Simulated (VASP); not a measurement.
# VB2Ir2F (I4/mmm) in VASP: single point with PBE+U

Aim: the single point of VB2Ir2F with PBE+U.

All numbers are computed with VASP 6.6.1; they aren't measurements. Logs are shortened: lines on timing, memory, paths and dates and some standing lists are left out, and cuts for length are marked.

## 1. The cell of the first run

Symmetry: I4/mmm, No. 139, tetragonal system. The conventional cell has a = 3.576 Å, b = 3.576 Å, c = 9.621 Å, α = 90.00°, β = 90.00°, γ = 90.00°. Within 2.7 Å of Ir (site symmetry -4m2) lie 4 B at 2.05 Å and 4 Ir at 2.53 Å. Within 1.9 Å of F (site symmetry 4/mmm) lie 2 B at 1.40 Å. B (site symmetry 4mm) has 1 F at 1.40 Å within 1.9 Å. Within 3.6 Å of V (site symmetry 4/mmm) lie 4 F at 2.53 Å and 10 B at 2.89 to 3.42 Å and 8 Ir at 3.00 Å and 4 V at 3.58 Å.

## 2. Single point, PBE+U

INCAR

```
PREC     = Accurate       # precision mode
ENCUT    = 520            # plane-wave cutoff, eV
EDIFF    = 1E-7           # SCF threshold, eV
ISMEAR   = -5             # smearing method
SIGMA    = 0.1            # smearing width, eV
LREAL    = False          # projectors in reciprocal space
LASPH    = True           # aspherical terms in the spheres
NELM     = 150            # most SCF steps
ALGO     = Normal         # electronic algorithm
ISIF     = 2              # what is computed and relaxed
LWAVE    = False          # write WAVECAR
LCHARG   = True           # write CHGCAR
LMAXMIX  = 4              # l up to which the mixer works
LDAU     = True           # DFT+U
LDAUTYPE = 2            
LDAUL    = 2 -1 -1 2      # shell
LDAUU    = 3.8 0 0 5.9    # U, eV
LDAUJ    = 0 0 0 0      
LDAUPRINT= 1            
GGA      = PE             # functional
LELF     = True           # ELF
LVHAR    = True         
NBANDS   = 31             # bands
```

KPOINTS

```
Automatic mesh
0
Gamma
  6 6 6
```

POSCAR

```
VB2Ir2F
1.0
    0.0000000000      3.5755120200      0.0000000000
    3.5755120200      0.0000000000      0.0000000000
    1.7877555100      1.7877555100     -4.8105450600
Ir F B V
2 1 2 1
Direct
    0.7500000000      0.2500000000      0.5000000000
    0.2500000000      0.7500000000      0.5000000000
    0.0000000000      0.0000000000      0.0000000000
    0.1450000000      0.1450000000      0.7100000000
    0.8550000000      0.8550000000      0.2900000000
    0.5000000000      0.5000000000      0.0000000000
```

Potentials or basis: VASP PAW PBE potentials, release 64 (Ir, F, B, V_sv).

Command:

```
cat potpaw_PBE.64/Ir/POTCAR potpaw_PBE.64/F/POTCAR potpaw_PBE.64/B/POTCAR potpaw_PBE.64/V_sv/POTCAR > POTCAR
mpirun -np 1 vasp_std > vasp.out
```

OUTCAR:

```text
PREC = Accurate
   ENCUT = 520
   EDIFF = 1E-7
   ISMEAR = -5
   LREAL = False
   LASPH = True
   NELM = 150
   ISIF = 2
   GGA = PE

 ion  position               nearest neighbor table
   1  0.750  0.250  0.500-   4 2.05   5 2.05   5 2.05   4 2.05   2 2.53   2 2.53   2 2.53   2 2.53
                             6 3.00   6 3.00   6 3.00   6 3.00
   2  0.250  0.750  0.500-   4 2.05   5 2.05   5 2.05   4 2.05   1 2.53   1 2.53   1 2.53   1 2.53
                             6 3.00   6 3.00   6 3.00   6 3.00
   3  0.000  0.000  0.000-   4 1.40   5 1.40
   4  0.145  0.145  0.710-   3 1.40   2 2.05   1 2.05   2 2.05   1 2.05
   5  0.855  0.855  0.290-   3 1.40   2 2.05   1 2.05   1 2.05   2 2.05
   6  0.500  0.500  0.000-   1 3.00   2 3.00   1 3.00   2 3.00   2 3.00   1 3.00   2 3.00   1 3.00

  LATTYP: Found a body centered tetragonal cell.
 ALAT       =     3.5755120200
 C/A-ratio  =     2.6908286327

  Lattice vectors:

 A1 = (  -1.7877555100,   1.7877565100,   4.8105450600)
 A2 = (   1.7877565100,  -1.7877555100,   4.8105450600)
 A3 = (   1.7877555100,   1.7877555100,  -4.8105450600)

Analysis of symmetry for initial positions (statically):
=====================================================================
 Subroutine PRICEL returns:
 Original cell was already a primitive cell.

 Routine SETGRP: Setting up the symmetry group for a
 body centered tetragonal supercell.

 Subroutine GETGRP returns: Found 16 space group operations
 (whereof 16 operations were pure point group operations)
 out of a pool of 16 trial point group operations.

The static configuration has the point symmetry D_4h.

Analysis of symmetry for dynamics (positions and initial velocities):
=====================================================================
 Subroutine PRICEL returns:
 Original cell was already a primitive cell.

 Routine SETGRP: Setting up the symmetry group for a
 body centered tetragonal supercell.
[... 150 lines left out ...]
 non-spin polarized calculation
 Fermi weights with tetrahedron method with Bloechl corrections
  energy-cutoff  :      520.00
  volume of cell :       61.50
 maximum number of plane-waves:      1678
 NGX is ok and might be reduce to    28
   NGX = 13   NGY = 13   NGZ = 21

atom =   1  type =  1  l = 2

 onsite density matrix

spin component  1
[... 83 lines left out ...]
  o =  0.0134  v =  1.0000 -0.0000  0.0000 -0.0000  0.0000  0.0000  0.0000  0.0000  0.0000  0.0000      0.0000  0.0000  0.0000  0.0000  0.0000  0.0000  0.0000  0.0000  0.0000  0.0000
  o =  0.0134  v =  0.0000  0.0000  0.0000  0.0000  0.0000  1.0000 -0.0000  0.0000 -0.0000  0.0000      0.0000  0.0000  0.0000  0.0000  0.0000  0.0000  0.0000  0.0000  0.0000  0.0000
  o =  0.0546  v = -0.0000  0.0000  1.0000  0.0000  0.0000  0.0000  0.0000  0.0000  0.0000  0.0000      0.0000  0.0000  0.0000  0.0000  0.0000  0.0000  0.0000  0.0000  0.0000  0.0000
  o =  0.0546  v =  0.0000  0.0000  0.0000  0.0000  0.0000 -0.0000  0.0000  1.0000  0.0000  0.0000      0.0000  0.0000  0.0000  0.0000  0.0000  0.0000  0.0000  0.0000  0.0000  0.0000
  o =  0.2759  v = -0.0000 -0.7156  0.0000  0.6986 -0.0000  0.0000  0.0000  0.0000  0.0000  0.0000      0.0000  0.0000  0.0000  0.0000  0.0000  0.0000  0.0000  0.0000  0.0000  0.0000
  o =  0.2759  v =  0.0000  0.0000  0.0000  0.0000  0.0000 -0.0000 -0.7156  0.0000  0.6986 -0.0000      0.0000  0.0000  0.0000  0.0000  0.0000  0.0000  0.0000  0.0000  0.0000  0.0000
  o =  0.2759  v =  0.0000  0.0000  0.0000  0.0000  0.0000 -0.0000 -0.6986  0.0000 -0.7156  0.0000      0.0000  0.0000  0.0000  0.0000  0.0000  0.0000  0.0000  0.0000  0.0000  0.0000
  o =  0.2759  v = -0.0000 -0.6986  0.0000 -0.7156  0.0000  0.0000  0.0000  0.0000  0.0000  0.0000      0.0000  0.0000  0.0000  0.0000  0.0000  0.0000  0.0000  0.0000  0.0000  0.0000
  o =  0.8557  v =  0.0000  0.0000  0.0000  0.0000  0.0000 -0.0000 -0.0000 -0.0000  0.0000  1.0000      0.0000  0.0000  0.0000  0.0000  0.0000  0.0000  0.0000  0.0000  0.0000  0.0000
  o =  0.8557  v = -0.0000 -0.0000 -0.0000  0.0000  1.0000  0.0000  0.0000  0.0000  0.0000  0.0000      0.0000  0.0000  0.0000  0.0000  0.0000  0.0000  0.0000  0.0000  0.0000  0.0000

 number of electron      43.9999986 magnetization

 Free energy of the ion-electron system (eV)
  ---------------------------------------------------
  ext. energy  EPLUGINS =         0.00000000
  ---------------------------------------------------
  free energy    TOTEN  =       -29.80033702 eV

  energy without entropy =      -29.80033702  energy(sigma->0) =      -29.80033702

 E-fermi :  10.0048     XC(G=0): -12.9853

 val. band max:       10.0605642299   @ k =  -0.1667  -0.1667   0.3333
 cond. band min:       9.8416392694   @ k =   0.5000   0.3333   0.1667
 fundamental gap:     -0.2189249606
 Fermi energy:        10.0048102530

 k-point     1 :       0.0000    0.0000    0.0000
  band No.  band energies     occupation
      1     -55.5860      2.00000
      2     -30.1172      2.00000
      3     -29.0706      2.00000
      4     -29.0705      2.00000
      5     -20.8399      2.00000
      6      -5.7046      2.00000
[... 805 lines left out ...]
     30      16.2672      0.00000
     31      17.2147      0.00000

 [... further k-points ...]

------------------------ aborting loop because EDIFF is reached ----------------------------------------

  FORCE on cell =-STRESS in cart. coord.  units (eV):
  Direction    XX          YY          ZZ          XY          YZ          ZX
  --------------------------------------------------------------------------------------
  -------------------------------------------------------------------------------------
  Total       21.2309227     21.2309227     11.2942247      0.0000000      0.0000012      0.0000012
  in kB      553.1063955    553.1063955    294.2362884      0.0000000      0.0000306      0.0000306
  external PRESSURE =     466.8163598 kB  Pullay stress =       0.0000000 kB

 VOLUME and BASIS-vectors are now :
 -----------------------------------------------------------------------------
  energy-cutoff  :      520.00
  volume of cell :       61.50
      direct lattice vectors                 reciprocal lattice vectors
     0.000000000  3.575512020  0.000000000     0.000000000  0.279680223  0.103938297
     3.575512020  0.000000000  0.000000000     0.279680223  0.000000000  0.103938297
     1.787755510  1.787755510 -4.810545060     0.000000000  0.000000000 -0.207876652

 POSITION                                       TOTAL-FORCE (eV/Angst)
 -----------------------------------------------------------------------------------
      1.78776      3.57551     -2.40527        -0.000000     -0.000000      0.000000
      3.57551      1.78776     -2.40527         0.000000      0.000000      0.000000
      0.00000      0.00000      0.00000        -0.000000      0.000000      0.000000
      1.78776      1.78776     -3.41549         0.000000      0.000000      3.531974
      3.57551      3.57551     -1.39506        -0.000000     -0.000000     -3.531974
      1.78776      1.78776      0.00000         0.000000      0.000000      0.000000
 -----------------------------------------------------------------------------------
    total drift:                                0.000000      0.000000      0.000000

  FREE ENERGIE OF THE ION-ELECTRON SYSTEM (eV)
  ---------------------------------------------------
  free  energy   TOTEN  =       -29.8003370226 eV

  energy  without entropy=      -29.8003370226  energy(sigma->0) =      -29.80033702
```

OSZICAR:

```text
N       E                     dE             d eps       ncg     rms          rms(c)
DAV:   1     0.511758083756E+03    0.51176E+03   -0.22301E+04  1860   0.148E+03
DAV:   2    -0.549833687060E+00   -0.51231E+03   -0.48211E+03  1881   0.451E+02
DAV:   3    -0.353406035996E+02   -0.34791E+02   -0.33592E+02  2331   0.129E+02
[... 18 lines left out ...]
DAV:  22    -0.298003339731E+02    0.46623E-06   -0.89447E-08  1367   0.241E-03    0.155E-03
DAV:  23    -0.298003361780E+02   -0.22049E-05   -0.23257E-07  1441   0.350E-03    0.761E-04
DAV:  24    -0.298003367096E+02   -0.53165E-06   -0.45427E-08  1035   0.173E-03    0.702E-04
DAV:  25    -0.298003370025E+02   -0.29282E-06   -0.68629E-09   972   0.667E-04    0.247E-04
DAV:  26    -0.298003370226E+02   -0.20115E-07   -0.16447E-09   965   0.289E-04
   1 F= -.29800337E+02 E0= -.29800337E+02  d E =0.000000E+00
```

Run time: 42 s. Hardware: 1 thread of Intel Xeon 6975P-C (Granite Rapids), shared host; peak memory 0.22 GiB.

What came out:

| Quantity | Value |
| --- | --- |
| Free energy | -29.8003 eV |
| Pressure | 46.7 GPa |
| Largest force | 3.532 eV/Å |
| Band gap on the k mesh | zero (bands 22 and 23 overlap by 1.13 eV) |

Forces in eV/Å, atoms in the order of the input:
```
Ir   0.000  0.000  0.000
Ir   0.000  0.000  0.000
F    0.000  0.000  0.000
B    0.000  0.000  3.532
B    0.000  0.000 -3.532
V    0.000  0.000  0.000
```

Stress tensor (GPa, compression positive):
```
55.31  0.00  0.00
 0.00 55.31  0.00
 0.00  0.00 29.42
```

Levels at points of the mesh, in eV from the Fermi level:
| k point | band 18 | band 19 | band 20 | band 21 | band 22 | band 23 | band 24 | band 25 | band 26 | band 27 |
| --- | --- | --- | --- | --- | --- | --- | --- | --- | --- | --- |
| (0.00, 0.00, 0.00) | -2.31 | -2.15 | -1.13 | -1.13 | -0.47 | 0.64 | 2.38 | 2.86 | 2.87 | 2.92 |
| (0.50, 0.00, 0.00) | -4.08 | -3.95 | -3.84 | -2.23 | 0.22 | 0.53 | 1.04 | 1.75 | 2.81 | 3.51 |
| (0.50, 0.50, 0.00) | -3.63 | -2.03 | -2.01 | -1.24 | -1.01 | 0.49 | 1.27 | 1.80 | 2.00 | 3.33 |
| (0.00, 0.00, 0.50) | -2.90 | -0.87 | -0.47 | 0.58 | 0.74 | 0.74 | 1.28 | 1.28 | 2.28 | 2.87 |

Eigenvalues of the final occupation matrices:
| site | spin | trace | eigenvalues |
| --- | --- | --- | --- |
| site 1 d | 1 | 4.05 | 0.71 0.81 0.81 0.82 0.89 |
| site 1 d | 2 | 4.05 | 0.71 0.81 0.81 0.82 0.89 |
| site 2 d | 1 | 4.05 | 0.71 0.81 0.81 0.82 0.89 |
| site 2 d | 2 | 4.05 | 0.71 0.81 0.81 0.82 0.89 |
| site 6 d | 1 | 1.48 | 0.01 0.05 0.28 0.28 0.86 |
| site 6 d | 2 | 1.48 | 0.01 0.05 0.28 0.28 0.86 |

Caveat: the stress differs along the axes, from 29 to 55 GPa; spin-orbit coupling is left out, which moves the levels of the heavy elements; the run has no spin polarisation; U without spin polarisation on a metal has little footing; forces of over 1 eV/Å act on the atoms, so gaps and moduli don't describe the material at rest; tetrahedron occupations give inexact forces and stress in metals.
